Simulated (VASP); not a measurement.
Write the native input for VASP 6.6.1 that does the following.

```yaml
Task: single point
Functional: PBEsol
Potentials_or_basis: VASP PAW PBE potentials, release 64 (In_d, As)
Cutoff: 500 eV
k_mesh: 8 × 6 × 8
Occupations: gaussian, width 0.01 eV
Spin: no spin polarisation
Dipole_correction: no
Further_INCAR_settings: ALGO = Normal; EDIFF = 1e-06; NBANDS = 26
```

The structure of InAs (hb.eA) lies in POSCAR:

```
InAs
1.0
    4.1979969244      0.0000000000      0.0000000000
    0.0000000000      5.9368641375      0.0000000000
    0.0000000000      0.0000000000      4.3901615749
In As
2 2
Direct
    0.0000000000     -0.0042094593      0.0000000000
    0.5000000000      0.4957905407      0.5000000000
    0.5000000000      0.2542094593      0.0000000000
    0.0000000000      0.7542094593      0.5000000000
```

These files were run (other wordings do the same):

INCAR

```
SYSTEM = InAs
PREC = Accurate ; ENCUT = 500
EDIFF = 1E-6 ; ISMEAR = 0
SIGMA = 0.01 ; LREAL = .False.
LASPH = .True. ; NELM = 120
ALGO = Normal ; ISIF = 2
LWAVE = .False. ; LCHARG = .False.
GGA = PS ; NBANDS = 26
GGA_COMPAT = .False.
```

KPOINTS

```
Automatic mesh
0
Gamma
  8 6 8
  0 0 0
```

Potentials or basis: VASP PAW PBE potentials, release 64 (In_d, As).

Launch:

```bash
$ cat potpaw_PBE.64/In_d/POTCAR potpaw_PBE.64/As/POTCAR > POTCAR
$ mpirun -np 1 vasp_std > vasp.out
```

It gave:

```
Pressure               : 1.9 GPa
Band gap on the k mesh : 0.05 eV
```

Caveat: the PAW data sets were made with another functional, which shifts forces and pressure a little; spin-orbit coupling is left out, which moves the levels of the heavy elements.

Run time: 3.2 min on 1 thread of Intel Xeon 6975P-C (shared host), peak memory 0.37 GiB.
